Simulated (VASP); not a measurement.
Crystal: AgI.

```xyz
4
Lattice="4.5280 0.0000 0.0000 -2.2640 3.9213 0.0000 0.0000 0.0000 7.4184" Properties=species:S:1:pos:R:3 pbc="T T T"
I     0.0000    2.6142    3.7092
I     2.2640    1.3071    0.0000
Ag    0.0000    2.6142    0.9644
Ag    2.2640    1.3071    4.6736
```

Base run:

* Program: VASP 6.6.1
* Functional: PBEsol
* Potentials or basis: VASP PAW PBE potentials, release 64 (I, Ag)
* Cutoff: 500 eV
* k mesh: 7 × 7 × 4
* Occupations: fermi-dirac, width 0.05 eV
* Spin: no spin polarisation

Its results: band gap on the k mesh 1.24 eV; pressure 0.6 GPa; largest force 0.093 eV/Å.

Question: The run is repeated on the same cell with these changes: functional from PBEsol to LDA; potentials or basis from VASP PAW PBE potentials, release 64 (I, Ag) to VASP PAW LDA potentials, release 64 (I, Ag). What comes out?

Answer: Band gap on the k mesh 1.13 eV; pressure -1.1 GPa; largest force 0.091 eV/Å.

Caveats: spin-orbit coupling is left out, which moves the levels of the heavy elements; the PAW data sets were made with another functional, which shifts forces and pressure a little (at least some runs).

Wall time of the runs with 4 atoms in the input: PBEsol single point, 79 s; LDA single point, 1.9 min. They ran on one MPI rank of Intel Xeon 8259CL. Launch command: `mpirun -np 1 vasp_std > vasp.out`. This isn't a like-for-like benchmark. The hosts were shared with other jobs.
